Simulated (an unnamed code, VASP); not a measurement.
# Two plane-wave programs on BAs

POSCAR

```
BAs
1.0
    0.0000000000      2.3912600700      2.3912600700
    2.3912600700      0.0000000000      2.3912600700
    2.3912600700      2.3912600700      0.0000000000
B As
1 1
Direct
    0.0000000000      0.0000000000      0.0000000000
    0.2500000000      0.2500000000      0.2500000000
```

Contents of INCAR.step1:

```
SYSTEM = BAs
ALGO = Normal ; EDIFF = 1E-4
ENCUT = 520 ; GGA = PE
ISMEAR = -1 ; LASPH = .TRUE.
LCHARG = .FALSE. ; LREAL = .FALSE.
LWAVE = .TRUE. ; NELM = 60
PREC = Accurate ; SIGMA = 0.02
```

Contents of INCAR.step2:

```
SYSTEM = BAs
ALGO = Normal ; EDIFF = 1E-6
EDIFFG = -0.01 ; ENCUT = 520
IBRION = 2 ; ISIF = 2
ISMEAR = -1 ; ISTART = 1
LASPH = .TRUE. ; LCHARG = .FALSE.
LMIXTAU = .TRUE. ; LREAL = .FALSE.
LWAVE = .FALSE. ; METAGGA = R2SCAN
NELM = 60 ; NSW = 50
PREC = Accurate ; SIGMA = 0.02
```

Contents of KPOINTS:

```
k-points
0
G
  10 10 10
  0 0 0
```

Input for the unnamed code:

```yaml
crystal:
  lattice:
    - [0.0, 2.39126007, 2.39126007]
    - [2.39126007, 0.0, 2.39126007]
    - [2.39126007, 2.39126007, 0.0]
  atoms:
    - { symbol: B, position: [0.0, 0.0, 0.0] }
    - { symbol: As, position: [0.25, 0.25, 0.25] }
  symmetry: { tolerance: 0.0003 }
hamiltonian:
  xc: r2scan
  pseudopotentials: { kind: paw, paw: { folder: soft_1 } }
basis:
  ecutwfc: 500
magnetization:
  spin_polarized: false
scf:
  occupations: { method: fermi_dirac, width: 0.02 }
kpoints:
  mp_grid: { grid: [10, 10, 10], shift: [0, 0, 0] }
  band_path:
    path:
      - [0.0, 0.0, 0.0]
      - [-0.5, -0.5, 0.0]
      - [-0.375, -0.375, 0.25]
      - [-0.375, 0.0, 0.375]
      - [0.0, 0.0, 0.0]
      - [0.0, 0.0, 0.5]
      - [-0.5, -0.25, 0.25]
      - [-0.5, -0.5, 0.0]
    npoints: 10
output:
  forces: true
  stress: true
  eigenvalues: true
  write_potential: true
  elf: true
  volumetric_format: npy
  dos: { e_range: [-12, 8], de: 0.05 }
relax:
  max_steps: 30
```

Alike in both runs: task relaxation of the atoms; functional r2SCAN; k mesh 10 × 10 × 10; occupations fermi-dirac, width 0.02 eV; no spin polarisation.

|  | VASP | unnamed code |
| --- | --- | --- |
| version | VASP 6.6.1 | unnamed code |
| potentials or method | VASP PAW PBE potentials, release 64 (B, As) | PAW plane waves |
| plane-wave cutoff (eV) | 520 | 500 |
| valence electrons in the cell | 8 | 18 |

|  | VASP | unnamed code | unnamed code less VASP |
| --- | --- | --- | --- |
| gap on the k mesh at the Fermi level, each at its own relaxed structure (eV) | 1.37 | 1.37 | 0.000 |

VASP's potentials were made for PBE, not for r2SCAN. VASP's potentials hold 8 valence electrons a cell and the unnamed code's 18, so a difference there can come from the potentials and not from the codes. The unnamed code's warnings: stress scf threshold loose.

Noted on VASP's run: the relaxation stopped at its first step, so nothing moved.

How long it took:

- unnamed code: 6.3 s of wall time on 2 threads of an Arm Neoverse V1, started by `dft run input.yaml --threads 2 --pin off --max-ram 5632MiB --backend cpu --events-out ev --progress --plain --runs-dir out`.

Each run was timed once on a shared host, so it is rough. The unnamed code's time covers its whole relaxation. The unnamed code was a development build.
